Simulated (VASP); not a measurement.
The system is Ga2PN.

```
Ga P N
1.0
     3.56590    0.00000    0.00000
    -1.78295    3.08816    0.00000
     0.00000    0.00000    5.64761
Ga P N
2 1 1
Cartesian
  1.7830 1.0294 4.3680
  0.0000 0.0000 1.5194
  1.7830 1.0294 2.2459
  0.0000 2.0588 0.0162
```

The cell was generated, and may not be a known phase.

```yaml
Program: VASP 6.6.1
Task: relaxation of cell and atoms
Functional: PBE
Potentials_or_basis: VASP PAW PBE potentials, release 64 (Ga_d, P, N)
Cutoff: 600 eV
k_mesh: 5 × 5 × 3
Occupations: gaussian, width 0.15 eV
Spin: no spin polarisation
```

At the start: pressure 7.1 GPa; volume 15.55 Å³/atom.

Task: Where does the relaxation end?

Result: Over 13 steps the energy falls by 463.9 meV/atom and the volume is 15.68 Å³/atom (+0.8 %); space group P3m1 (No. 156, to 0.1 Å) before and after.

Step by step:
```
step  energy change (eV)  largest force (eV/Å)  pressure (GPa)  volume (Å³)
   1              0.0000                5.4125            7.14        62.19
   2             -1.1466                1.7778           -6.22        68.62
   3             -1.1636                1.6165           -7.29        69.68
   4             -1.5913                1.5623           -0.81        63.36
   5             -1.6330                1.6043            2.97        61.02
   6             -1.7862                0.8179            0.53        61.34
   7             -1.7875                0.8876            0.38        61.37
   8             -1.8415                0.3548            0.36        61.78
   9             -1.8510                0.1226            0.47        62.02
  10             -1.8511                0.1269            0.45        62.04
  11             -1.8536                0.1230           -0.19        62.57
  12             -1.8539                0.1216           -0.44        62.79
  13             -1.8556                0.0799           -0.01        62.70
```

Final structure:
```
CELL_PARAMETERS angstrom
3.44904 0.00000 0.00000
-1.72452 2.98695 0.00000
0.00000 0.00000 6.08639
ATOMIC_POSITIONS crystal
Ga 0.66667 0.33333 0.83431
Ga 0.00000 0.00000 0.25084
P 0.66667 0.33333 0.43183
N 0.33333 0.66667 0.92602
```

Caveat: the k points lie up to 0.42 Å⁻¹ apart in the final cell, too coarse for converged energies and pressures of a metal; the relaxation stopped at a loose force limit of 0.08 eV/Å, so its end isn't a converged minimum.

Run time: the PBE cell relaxation behind this (4 atoms in its input) took 4.3 min of wall time on one MPI rank of Intel Xeon 8481C. Command: `mpirun -np 1 vasp_std > vasp.out`. The host was shared, so the time is rough.
